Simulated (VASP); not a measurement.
A run of VASP 6.6.1 is set up as follows.

INCAR

```
PREC = Accurate ; ENCUT = 600
EDIFF = 1E-6 ; ISMEAR = 0
SIGMA = 0.01 ; LREAL = F
LASPH = T ; NELM = 120
ALGO = Normal ; ISIF = 2
LWAVE = F ; LCHARG = F
GGA = PS ; NBANDS = 26
GGA_COMPAT = F
```

Contents of KPOINTS:

```
Automatic mesh
0
Gamma
  2 2 2
```

Contents of POSCAR:

```
ZnSnN2
1.0
    1.5836871722      0.9143422152      5.1498174729
   -1.5836871722      0.9143422152      5.1498174729
    0.0000000000     -1.8286844304      5.1498174729
Zn Sn N
1 1 2
Direct
    1.0000000000      0.0000000000      0.0000000000
    0.5000000000      0.5000000000      0.5000000000
    0.2464698153      0.2464698153      0.2464698153
    0.7535301847      0.7535301847      0.7535301847
```

Potentials or basis: VASP PAW PBE potentials, release 64 (Zn, Sn_d, N).

The run is started by

```bash
$ cat potpaw_PBE.64/Zn/POTCAR potpaw_PBE.64/Sn_d/POTCAR potpaw_PBE.64/N/POTCAR > POTCAR
$ mpirun -np 1 vasp_std > vasp.out
```

(1) Predict the pressure.

(2) Predict the band gap on the k mesh.

(3) Predict the largest force.

## Answers

(1) 1.6 GPa.

(2) 0.51 eV.

(3) 0.665 eV/Å.

Caveat: the k points lie up to 1.16 Å⁻¹ apart, too coarse for converged energies, forces and pressures; semilocal functionals underestimate gaps, and a narrow one can read as zero; the PAW data sets were made with another functional, which shifts forces and pressure a little; spin-orbit coupling is left out, which moves the levels of the heavy elements.

Cost: the PBEsol single point behind this (4 atoms in its input) needed 76 s of wall time on one MPI rank of Intel Xeon 8481C. The host was shared with other jobs.
